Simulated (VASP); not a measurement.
# C6O in VASP: single point with PBE+D3(BJ)

Aim: the single point of C6O with PBE+D3(BJ).

Program: VASP 6.6.1. These are calculated values, not measurements. Logs are shortened: lines on timing, memory, paths and dates and some standing lists are left out, and cuts for length are marked.

## (1) The cell of the first run

The cell holds a slab with vacuum, 7 atoms: a = 2.466 Å, b = 2.465 Å, c = 25.784 Å, α = 90.00°, β = 90.00°, γ = 120.01°.

## (2) Single point, PBE+D3(BJ), collinear spin, ferromagnetic start

INCAR reads:

```
SYSTEM = C6O
PREC = Accurate
ENCUT = 520
EDIFF = 1E-6
ISMEAR = 0
SIGMA = 0.05
LREAL = .FALSE.
LASPH = .TRUE.
NELM = 150
ALGO = Normal
ISIF = 2
LWAVE = .FALSE.
LCHARG = .TRUE.
ISPIN = 2
MAGMOM = 0 0 0 0 0 0 2
LORBIT = 11
LDIPOL = .TRUE.
IDIPOL = 3
DIPOL = 0.5 0.5 0.488
GGA = PE
IVDW = 12
LELF = .TRUE.
LVHAR = .TRUE.
LVACPOTAV = .TRUE.
NBANDS = 28
```

KPOINTS reads:

```
regular mesh
0
G
  12 12 1
  0 0 0
```

POSCAR reads:

```
C6O
1.0
    2.4656258796      0.0000000000      0.0000000000
   -1.2328129398      2.1341717713      0.0000000000
    0.0000000000      0.0000000000     25.7842703304
C O
6 1
Direct
    0.6666996624      0.3333993247      0.3296583495
    0.3333003377      0.6666006753      0.3296583495
    0.0855322931      0.1710645862      0.4611112052
    0.7521895755      0.5043791509      0.4612180416
    0.7196328519      0.4392657037      0.5847278778
    0.3862132349      0.7724264698      0.5989362088
    0.3854239236      0.7708478473      0.6539271638
```

Potentials or basis: VASP PAW PBE potentials, release 64 (C, O).

Command:

```console
$ cat potpaw_PBE.64/C/POTCAR potpaw_PBE.64/O/POTCAR > POTCAR
$ mpirun -np 1 vasp_std > vasp.out
```

OUTCAR:

```text
SYSTEM = C6O
   PREC = Accurate
   ENCUT = 520
   EDIFF = 1E-6
   ISMEAR = 0
   LREAL = .FALSE.
   LASPH = .TRUE.
   NELM = 150
   ISIF = 2
   ISPIN = 2
   LORBIT = 11
   GGA = PE
   IVDW = 12
 IVDW          = 12

 ion  position               nearest neighbor table
   1  0.667  0.333  0.330-   2 1.42   2 1.42   2 1.42
   2  0.333  0.667  0.330-   1 1.42   1 1.42   1 1.42
   3  0.086  0.171  0.461-   4 1.42   4 1.42   4 1.42
   4  0.752  0.504  0.461-   3 1.42   3 1.42   3 1.42
   5  0.720  0.439  0.585-   6 1.47   6 1.47   6 1.47
   6  0.386  0.772  0.599-   7 1.42   5 1.47   5 1.47   5 1.47
   7  0.385  0.771  0.654-   6 1.42

  Warning from LATTYP: Monoclinic adjustment (A1->A3, A2->A1, A3->A2)!
  LATTYP: Found a base centered orthorhombic cell.
 ALAT       =     2.4656258796
 B/A-ratio  =     1.7311399827
 C/A-ratio  =    10.4574950092

  Lattice vectors:

 A1 = (   1.2328129398,  -2.1341717713,   0.0000000000)
 A2 = (   1.2328129398,   2.1341717713,   0.0000000000)
 A3 = (   0.0000000000,   0.0000000000,  25.7842703304)

Analysis of symmetry for initial positions (statically):
=====================================================================
 Subroutine PRICEL returns:
 Original cell was already a primitive cell.

 Routine SETGRP: Setting up the symmetry group for a
 base centered orthorhombic supercell.

 Subroutine GETGRP returns: Found  2 space group operations
 (whereof  2 operations were pure point group operations)
 out of a pool of  8 trial point group operations.

The static configuration has the point symmetry C_1h.

Analysis of symmetry for dynamics (positions and initial velocities):
=====================================================================
 Subroutine PRICEL returns:
 Original cell was already a primitive cell.

 Routine SETGRP: Setting up the symmetry group for a
 base centered orthorhombic supercell.

 Subroutine GETGRP returns: Found  2 space group operations
 (whereof  2 operations were pure point group operations)
 out of a pool of  8 trial point group operations.

The dynamic configuration has the point symmetry C_1h.

Analysis of structural, dynamic, and magnetic symmetry:
=====================================================================
 Subroutine PRICEL returns:
 Original cell was already a primitive cell.

 Routine SETGRP: Setting up the symmetry group for a
 base centered orthorhombic supercell.

 Subroutine GETGRP returns: Found  2 space group operations
 (whereof  2 operations were pure point group operations)
 out of a pool of  8 trial point group operations.

The overall configuration has the point symmetry C_1h.

 Subroutine INISYM returns: Found  2 space group operations
 (whereof  2 operations are pure point group operations),
 and found     1 'primitive' translations

----------------------------------------------------------------------------------------

                                     Primitive cell

  volume of cell :     135.6786

  direct lattice vectors                    reciprocal lattice vectors
     2.465625880  0.000000000  0.000000000     0.405576535  0.234282923  0.000000000
    -1.232812940  2.134171771  0.000000000     0.000000000  0.468565845  0.000000000
     0.000000000  0.000000000 25.784270330     0.000000000  0.000000000  0.038783335

  length of vectors
     2.465625880  2.464653504 25.784270330     0.468381056  0.468565845  0.038783335

  position of ions in fractional coordinates (direct lattice)
     0.666699662  0.333399325  0.329658350
     0.333300338  0.666600675  0.329658350
     0.085532293  0.171064586  0.461111205
     0.752189575  0.504379151  0.461218042
     0.719632852  0.439265704  0.584727878
     0.386213235  0.772426470  0.598936209
     0.385423924  0.770847847  0.653927164

  ion indices of the primitive-cell ions
   primitive index   ion index
[... 60 lines left out ...]
 [... further k-points ...]
   k-points           NKPTS =     43   k-points in BZ     NKDIM =     43   number of bands    NBANDS=     28
   number of dos      NEDOS =    301   number of ions     NIONS =      7
   total plane-waves  NPLWV =  62208
   dimension x,y,z NGX =    18 NGY =   18 NGZ =  192
   dimension x,y,z NGXF=    36 NGYF=   36 NGZF=  384
   ions per type =               6   1
   NGX,Y,Z   is equivalent  to a cutoff of  12.14, 12.14, 12.38 a.u.
   NGXF,Y,Z  is equivalent  to a cutoff of  24.27, 24.28, 24.76 a.u.
 SYSTEM =  C6O
   PREC   = accura    normal or accurate (medium, high low for compatibility)
   ISTART =      0    job   : 0-new  1-cont  2-samecut
   ICHARG =      2    charge: 1-file 2-atom 10-const
   ISPIN  =      2    spin polarized calculation?
   LNONCOLLINEAR =      F non collinear calculations
   LSORBIT =      F    spin-orbit coupling
   LASPH  =      T    aspherical Exc in radial PAW
   ENCUT  =  520.0 eV  38.22 Ry    6.18 a.u.   4.58  4.58 47.94*2*pi/ulx,y,z
   NELM   =    150;   NELMIN=  2; NELMDL= -5     # of ELM steps
   EDIFF  = 0.1E-05   stopping-criterion for ELM
   LREAL  =      F    real-space projection
   EDIFFG = 0.1E-04   stopping-criterion for IOM
   NSW    =      0    number of steps for IOM
   IBRION =     -1    ionic relax: 0-MD 1-quasi-New 2-CG
   NFREE  =      0    steps in history (QN), initial steepest desc. (CG)
   ISIF   =      2    stress and relaxation
   ISYM   =      2    0-nonsym 1-usesym 2-fastsym
   POTIM  = 0.5000    time-step for ionic-motion
   TEBEG  =    0.0;   TEEND  =   0.0 temperature during run
   PSTRESS=    0.0 pullay stress
   NELECT =      30.0000    total number of electrons
   NUPDOWN=      -1.0000    fix difference up-down
   EMIN   =  10.00;   EMAX   =-10.00  energy-range for DOS
   EFERMI =   0.00;   METHOD = LEGACY
   ISMEAR =     0;   SIGMA  =   0.05  broadening in eV -4-tet -1-fermi 0-gaus
   EFERMI_NEDOS =   21; number of points for ismear=-14 and -15
   IALGO  =     38    algorithm
   IMIX   =      4    mixing-type and parameters
     AMIX     =   0.40;   BMIX     =  1.00
     AMIX_MAG =   1.60;   BMIX_MAG =  1.00
  volume/ion in A,a.u.               =      19.38       130.80
  Fermi-wavevector in a.u.,A,eV,Ry     =   0.989946  1.870726 13.333612  0.979993
  Thomas-Fermi vector in A             =   2.121581
   LORBIT       =     11    0 simple, 1 ext, 2 COOP (PROOUT), +10 PAW based schemes
   GGA     = PE    functional components
   LHFCALC =     F    Hartree Fock is set to
   AEXX    =    0.0000 exact exchange contribution
   IVDW    =    12    specifies the selected vdW correction
   LEPSILON=     F    determine dielectric tensor
   LRPA    =     F    only Hartree local field effects (RPA)
 spin polarized calculation
 Gauss-broadening in eV      SIGMA  =   0.05
  energy-cutoff  :      520.00
  volume of cell :      135.68
 maximum number of plane-waves:      3704
   NGX =  9   NGY =  9   NGZ = 95

 dipolmoment           0.000000      0.000000     -0.030770 electrons x Angstroem

 number of electron      29.9999995 magnetization       1.3048767

 dipolmoment           0.000000      0.000000      0.106319 electrons x Angstroem

 Free energy of the ion-electron system (eV)
  ---------------------------------------------------
  ext. energy  EPLUGINS =         0.00000000
  ---------------------------------------------------
  free energy    TOTEN  =       -57.83538600 eV

  energy without entropy =      -57.83308064  energy(sigma->0) =      -57.83423332

 E-fermi :  -1.5068     XC(G=0):  -4.9968

 val. band max:       -1.5415007040   @ k =   0.4167   0.0833   0.0000
 cond. band min:      -1.4959773953   @ k =  -0.4167   0.1667   0.0000
 fundamental gap:      0.0455233087
 Fermi energy:        -1.5067584888

 spin component 1

 k-point     1 :       0.0000    0.0000    0.0000
  band No.  band energies     occupation
      1     -24.2728      1.00000
      2     -21.1069      1.00000
      3     -20.9664      1.00000
      4     -18.8091      1.00000
      5      -9.8222      1.00000
      6      -9.3335      1.00000
[... 709 lines left out ...]
     26      11.0022      0.00000
     27      11.2370      0.00000

 [... further k-points ...]

 spin component 2

 k-point     1 :       0.0000    0.0000    0.0000
  band No.  band energies     occupation
      1     -23.4991      1.00000
      2     -21.1059      1.00000
      3     -20.9644      1.00000
      4     -18.0196      1.00000
      5      -9.6539      1.00000
      6      -8.9359      1.00000
[... 709 lines left out ...]
     26      11.1478      0.00000
     27      11.4060      0.00000

 [... further k-points ...]

 [bands above 27 left out]

------------------------ aborting loop because EDIFF is reached ----------------------------------------

 Edisp (eV)   -0.89259

 E8    (eV) :    -0.2584

  FORCE on cell =-STRESS in cart. coord.  units (eV):
  Direction    XX          YY          ZZ          XY          YZ          ZX
  --------------------------------------------------------------------------------------
  -------------------------------------------------------------------------------------
  Total       3.82867     3.79996     0.29926     0.00000     0.00236     0.00000
  in kB      45.21126    44.87225     3.53390     0.00000     0.02788     0.00000
  external pressure =       31.21 kB  Pullay stress =        0.00 kB

 VOLUME and BASIS-vectors are now :
 -----------------------------------------------------------------------------
  energy-cutoff  :      520.00
  volume of cell :      135.68
      direct lattice vectors                 reciprocal lattice vectors
     2.465625880  0.000000000  0.000000000     0.405576535  0.234282923  0.000000000
    -1.232812940  2.134171771  0.000000000     0.000000000  0.468565845  0.000000000
     0.000000000  0.000000000 25.784270330     0.000000000  0.000000000  0.038783335

 POSITION                                       TOTAL-FORCE (eV/Angst)
 -----------------------------------------------------------------------------------
      1.23281      0.71153      8.50000        -0.000000     -0.013379      0.006422
      0.00000      1.42264      8.50000        -0.000000      0.013413     -0.004775
      0.00000      0.36508     11.88942        -0.000000      0.000063     -0.005029
      1.23281      1.07643     11.89217         0.000000     -0.000866      0.003936
      1.23281      0.93747     15.07678        -0.000000      0.005778     -0.039856
     -0.00000      1.64849     15.44313        -0.000000     -0.007253     -0.206614
     -0.00000      1.64512     16.86103        -0.000000      0.002244      0.245915
 -----------------------------------------------------------------------------------
    total drift:                               -0.000003      0.000725      0.000144

  FREE ENERGIE OF THE ION-ELECTRON SYSTEM (eV)
  ---------------------------------------------------
  free  energy   TOTEN  =       -58.7279799115 eV

  energy  without entropy=      -58.7256745533  energy(sigma->0) =      -58.72682723

 vacuum level on the upper side and lower side of the slab         6.401         2.744

 total charge

# of ion       s       p       d       tot
------------------------------------------
    1        0.863   1.787   0.000   2.650
    2        0.863   1.789   0.000   2.652
    3        0.864   1.786   0.000   2.650
    4        0.864   1.785   0.000   2.649
    5        0.883   1.693   0.000   2.576
    6        0.845   1.774   0.000   2.620
    7        1.627   3.222   0.000   4.850
--------------------------------------------------
tot          6.810  13.836   0.000  20.646

 magnetization (x)

# of ion       s       p       d       tot
------------------------------------------
    1       -0.000  -0.001   0.000  -0.001
    2        0.000   0.000   0.000   0.000
    3        0.000   0.003   0.000   0.003
    4        0.000  -0.000   0.000  -0.000
    5        0.014   0.229   0.000   0.244
    6       -0.005  -0.020   0.000  -0.026
    7        0.009   0.806   0.000   0.814
--------------------------------------------------
tot          0.018   1.016   0.000   1.034
```

Wall time 5.5 min (1 thread of Intel Xeon 6975P-C (Granite Rapids), shared host); peak memory 0.44 GiB.

What came out:

- Free energy: -58.7280 eV
- Largest force: 0.246 eV/Å
- Net moment: 1.30 μB per cell
- Site moments: C -0.00, +0.00, +0.24, -0.03 (each value once); O +0.81 μB
- Valence electrons inside the program's atomic spheres: C 2.65, 2.58, 2.62 (each value once); O 4.85
- Dispersion energy per atom: -0.128 eV

Forces in eV/Å, atoms in the order of the input:
```
C    0.000 -0.013  0.006
C    0.000  0.013 -0.005
C    0.000  0.000 -0.005
C    0.000 -0.001  0.004
C    0.000  0.006 -0.040
C    0.000 -0.007 -0.207
O    0.000  0.002  0.246
```
